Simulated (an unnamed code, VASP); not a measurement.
# Two plane-wave programs on Al3B2N5

```xyz
10
Lattice="9.0717 -1.3788 0.0049 9.0717 1.3788 0.0049 -0.8164 0.0000 4.9618" Properties=species:S:1:pos:R:3 pbc="T T T"
Al   17.4446    0.0000    1.0290
Al    6.3185    0.0000    3.1642
Al   15.1300    0.0000    0.2573
B     3.2683    0.0000    3.4597
B    10.4956    0.0000    2.3504
N     4.5329    0.0000    4.1806
N     6.9870    0.0000    4.8992
N    11.7533    0.0000    3.1033
N    15.6689    0.0000    2.0426
N     0.8495    0.0000    1.9975
```

Alike in both runs: functional PBE; k mesh 8 × 8 × 6; occupations gaussian, width 0.02 eV; no spin polarisation.

The unnamed code relaxed the structure, and its values are those at the end. VASP's run is a single point on that final structure, the one shown.

```csv
,VASP,unnamed code
version,VASP 6.6.1,unnamed code
potentials or method,"VASP PAW PBE potentials, release 64 (Al, B, N)","scalar-relativistic, plane waves, PAW"
plane-wave cutoff (eV),520,420
valence electrons in the cell,40,40
```

```tsv
	VASP	unnamed code	unnamed code less VASP
gap on the k mesh at the Fermi level (eV)	2.75	2.76	+0.005
least direct gap on the mesh (eV)	2.76	2.77	+0.005
pressure (GPa)	-0.1	0.0	+0.09
rms of the force components (eV/Å)	0.008	0.002	-0.0060
```

How long it took:

|  | unnamed code | VASP |
| --- | --- | --- |
| wall time | 5.2 min | not given |
| run on | 1 thread | 1 core |
| processor | Intel Xeon at 2.5 GHz (Skylake/Cascade Lake) | Intel Xeon Platinum 8488C (Sapphire Rapids) |
| launch command | `dft run input.yaml --threads 1 --pin off --max-ram 2560MiB --backend cpu --events-out ev --progress --plain --runs-dir out` | `mpirun -np 1 vasp_std > vasp.out` |

Each run was timed once on a host shared with other jobs, which can slow it. The unnamed code's time covers its whole relaxation, of 4 steps. The unnamed code was a development build.
